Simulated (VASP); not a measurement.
Input of a VASP 6.6.1 run:

File INCAR:

```
  ALGO = Normal
  EDIFF = 1E-6
  ENCUT = 500
  GGA = PE
  GGA_COMPAT = False
  ISIF = 2
  ISMEAR = 0
  LASPH = True
  LCHARG = True
  LELF = True
  LREAL = False
  LVHAR = True
  LWAVE = False
  NBANDS = 18
  NELM = 120
  PREC = Accurate
  SIGMA = 0.2
```

KPOINTS

```
k-points
0
Gamma
  4 4 5
```

File POSCAR:

```
Si4B
1.0
    4.6600218418      0.0000000000      0.0000000000
    0.0000000000      4.6600218418      0.0000000000
    0.0000000000      0.0000000000      3.8129189702
Si B
4 1
Direct
    0.5000000000      0.0000000000      0.0000000000
    0.0000000000      0.5000000000      0.0000000000
    0.5000000000      0.5000000000      0.5000000000
    0.0000000000      0.0000000000      0.0000000000
    0.5000000000      0.5000000000      0.0000000000
```

Potentials or basis: VASP PAW PBE potentials, release 64 (Si, B).

The run is started by

```console
$ cat potpaw_PBE.64/Si/POTCAR potpaw_PBE.64/B/POTCAR > POTCAR
$ mpirun -np 1 vasp_std > vasp.out
```

Problem. Estimate the pressure.

Solution. -0.6 GPa.

Problem. Estimate the band gap on the k mesh.

Solution. Zero (an odd number of electrons rules out a gap without spin polarisation).

Stress tensor (GPa, compression positive):
```
-0.79  0.00  0.00
 0.00 -0.79  0.00
 0.00  0.00 -0.21
```

Caveat: an odd number of electrons without spin polarisation forces a metal; a magnetic or distorted state may lie lower.

Run time: the PBE single point behind this (5 atoms in its input) took 18 s (wall time) on one MPI rank of Intel Xeon (Emerald Rapids). The host was shared, so the time is rough.
